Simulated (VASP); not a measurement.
Input of a VASP 6.6.1 run:

File POSCAR:

```
GaN
1.0
    0.0000000000      2.2491509465      2.2491509465
    2.2491509465      0.0000000000      2.2491509465
    2.2491509465      2.2491509465      0.0000000000
Ga N
1 1
Direct
    0.0000000000      0.0000000000      0.0000000000
    0.2500000000      0.2500000000      0.2500000000
```

INCAR.step1

```
SYSTEM = GaN
PREC = Accurate
ENCUT = 1460
ISMEAR = 0
SIGMA = 0.02
LREAL = .FALSE.
LASPH = .TRUE.
NELM = 120
NBANDS = 16
GGA = PE
ALGO = Normal
EDIFF = 1E-5
LWAVE = .TRUE.
LCHARG = .FALSE.
GGA_COMPAT = .FALSE.
```

File INCAR.step2:

```
SYSTEM = GaN
PREC = Accurate
ENCUT = 1460
EDIFF = 1E-6
ISMEAR = 0
SIGMA = 0.02
LREAL = .FALSE.
LASPH = .TRUE.
NELM = 120
ALGO = Normal
ISIF = 2
LWAVE = .FALSE.
LCHARG = .TRUE.
METAGGA = R2SCAN
LMIXTAU = .TRUE.
LELF = .TRUE.
LVHAR = .TRUE.
NBANDS = 16
ISTART = 1
GGA_COMPAT = .FALSE.
```

The input KPOINTS:

```
regular mesh
0
G
  10 10 10
  0 0 0
```

Potentials or basis: VASP PAW PBE potentials, release 64 (Ga_d, N_h).

Launch:

```console
$ cat potpaw_PBE.64/Ga_d/POTCAR potpaw_PBE.64/N_h/POTCAR > POTCAR
$ cp INCAR.step1 INCAR
$ mpirun -np 1 vasp_std > vasp.out
$ cp INCAR.step2 INCAR
$ mpirun -np 1 vasp_std > vasp.out
```

Predict the band gap on the k mesh.

2.16 eV.

What does it give for the pressure?

1.1 GPa.

Caveat: the PAW data sets were made with another functional, which shifts forces and pressure a little.

The r2SCAN single point behind this (2 atoms in its input) took 3.4 min of wall time on one MPI rank of Intel Xeon Platinum 8259CL (Skylake/Cascade Lake). The host was shared with other jobs.
